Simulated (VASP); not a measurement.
# HfB2: single point with PBE

The system is HfB2.

```
Hf B
1.0
     3.14000    0.00000    0.00000
    -1.57000    2.71932    0.00000
     0.00000    0.00000    3.48000
Hf B
1 2
Direct
  0.00000 0.00000 0.00000
  0.33333 0.66667 0.50000
  0.66667 0.33333 0.50000
```

```yaml
Program: VASP 6.6.1
Task: single point
Functional: PBE
Potentials_or_basis: VASP PAW PBE potentials, release 64 (Hf_pv, B)
Cutoff: 500 eV
k_mesh: 12 × 12 × 10
Occupations: gaussian, width 0.1 eV
Spin: no spin polarisation
Dipole_correction: no
Further_INCAR_settings: ALGO = Normal; EDIFF = 1e-06; NBANDS = 15
```

```json
{
 "Pressure": "1.0 GPa",
 "Band gap on the k mesh": "zero (bands 8 and 9 overlap by 1.31 eV)"
}
```

Stress tensor (GPa, compression positive):
```
0.88 0.00 0.00
0.00 0.88 0.00
0.00 0.00 1.19
```

Levels at points of the mesh, in eV from the Fermi level:
```
           k point  band 5  band 6  band 7  band 8  band 9  band 10  band 11  band 12
(0.00, 0.00, 0.00)   -3.15   -3.04   -3.04   -2.93    3.88     3.88     4.51     4.51
(0.50, 0.00, 0.00)   -9.20   -4.27   -3.58   -3.01    1.96     2.58     5.43     5.58
(0.00, 0.00, 0.50)   -8.51   -1.34   -1.34    0.17    0.17     0.86     0.86     2.08
(0.50, 0.00, 0.50)   -7.66   -5.11   -4.85   -2.82    3.85     4.01     6.11     7.05
```

Run time: 30 s on 1 thread of Intel Xeon 8481C, with other jobs on the host, peak memory 0.18 GiB.

Caveat: spin-orbit coupling is left out, which moves the levels of the heavy elements.
